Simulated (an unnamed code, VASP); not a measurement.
**CaHfO in VASP and in the unnamed code**

```
Ca Hf O
1.0
     3.60189    0.00000    0.00000
    -1.80095    3.11933    0.00000
     0.00000    0.00000    6.22463
Ca Hf O
1 1 1
Cartesian
  0.0000 0.0000 3.1123
  1.8009 1.0398 0.0000
  0.0000 2.0796 3.1123
```

Change from the starting cell: species swapped into the GdAlGa type (P-6m2, No. 187).

Alike in both runs: functional PBE; k mesh 6 × 6 × 6; occupations gaussian, width 0.1 eV; no spin polarisation.

The unnamed code relaxed the structure, and its values are those at the end. VASP's run is a single point on that final structure, the one shown.

```csv
,VASP,unnamed code
version,VASP 6.6.1,unnamed code
potentials or method,"VASP PAW PBE potentials, release 64 (Ca_sv, Hf_pv, O)","scalar-relativistic, plane waves, PAW"
plane-wave cutoff (eV),520,420
valence electrons in the cell,26,42
```

The unnamed code gave:

| Quantity | Value |
| --- | --- |
| gap on the k mesh at the Fermi level (eV) | none |
| pressure (GPa) | 0.0 |

Question: Which values does VASP return?

Answer: gap on the k mesh at the Fermi level (eV): none; pressure (GPa): 0.3.

A gap of «none» marks a metal or a gap that the smearing closes. VASP's potentials hold 26 valence electrons a cell and the unnamed code's 42, so a difference there can come from the potentials and not from the codes.

Neither program's run includes spin-orbit coupling.

Cost of the runs:

|  | VASP | unnamed code |
| --- | --- | --- |
| wall time | not given | 118 s |
| run on | 1 core | 1 thread |
| processor | Intel Xeon 6975P-C (Granite Rapids) | Arm Neoverse V2 |
| launch command | `mpirun -np 1 vasp_std > vasp.out` | `dft run input.yaml --threads 1 --pin off --max-ram 2560MiB --backend cpu --events-out ev --progress --plain --runs-dir out` |

Each run was timed once on a host shared with other jobs, which can slow it. The unnamed code's time covers its whole relaxation, of 21 steps. The unnamed code was a development build.
